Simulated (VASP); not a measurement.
Write the native input for VASP 6.6.1 that does the following.

- Task: single point
- Functional: PBE
- Potentials or basis: VASP PAW PBE potentials, release 64 (Hf_pv, Nb_sv, O)
- Cutoff: 600 eV
- k mesh: 3 × 3 × 2
- Occupations: gaussian, width 0.15 eV
- Spin: no spin polarisation
- Dipole correction: no
- Further INCAR settings: ALGO = Normal; EDIFF = 1e-06; NBANDS = 43

The structure of HfNb2O5 lies in POSCAR:

```
HfNb2O5
1.0
    5.5286325153      0.0000000000      0.0000000000
   -2.7643162576      4.7879362064      0.0000000000
    0.0000000000      0.0000000000      5.2568076714
Hf Nb O
1 2 5
Direct
    0.0000000000      0.0000000000      0.5000000000
    0.3333333333      0.6666666667      0.5000000000
    0.6666666667      0.3333333333      0.5000000000
    0.3333333333      0.6666666667      0.8365030359
    0.6666666667      0.3333333333      0.8365030359
    0.6666666667      0.3333333333      0.1634969641
    0.3333333333      0.6666666667      0.1634969641
    0.0000000000      0.0000000000      0.0000000000
```

The cell was generated, and may not be a known phase.

One way to write it, as run:

INCAR

```
SYSTEM = HfNb2O5
PREC     = Accurate       ! precision mode
ENCUT    = 600            ! plane-wave cutoff, eV
EDIFF    = 1E-6           ! SCF threshold, eV
ISMEAR   = 0              ! smearing method
SIGMA    = 0.15           ! smearing width, eV
LREAL    = .FALSE.        ! projectors in reciprocal space
LASPH    = .TRUE.         ! aspherical terms in the spheres
NELM     = 120            ! most SCF steps
ALGO     = Normal         ! electronic algorithm
ISIF     = 2              ! what is computed and relaxed
LWAVE    = .FALSE.        ! write WAVECAR
LCHARG   = .FALSE.        ! write CHGCAR
GGA      = PE             ! functional
NBANDS   = 43             ! bands
GGA_COMPAT= .FALSE.
```

KPOINTS

```
regular mesh
0
G
  3 3 2
  0 0 0
```

Potentials or basis: VASP PAW PBE potentials, release 64 (Hf_pv, Nb_sv, O).

Launch:

```bash
$ cat potpaw_PBE.64/Hf_pv/POTCAR potpaw_PBE.64/Nb_sv/POTCAR potpaw_PBE.64/O/POTCAR > POTCAR
$ mpirun -np 1 vasp_std > vasp.out
```

Results of the run:

| Quantity | Value |
| --- | --- |
| Pressure | 0.1 GPa |
| Largest force | 0.105 eV/Å |
| Band gap on the k mesh | zero (bands 33 and 34 overlap by 1.52 eV) |

Caveat: the k points lie up to 0.60 Å⁻¹ apart, too coarse for converged energies and pressures of a metal; spin-orbit coupling is left out, which moves the levels of the heavy elements.

It took 75 s on 1 thread of Intel Xeon 8481C, with other jobs on the host, peak memory 0.31 GiB.
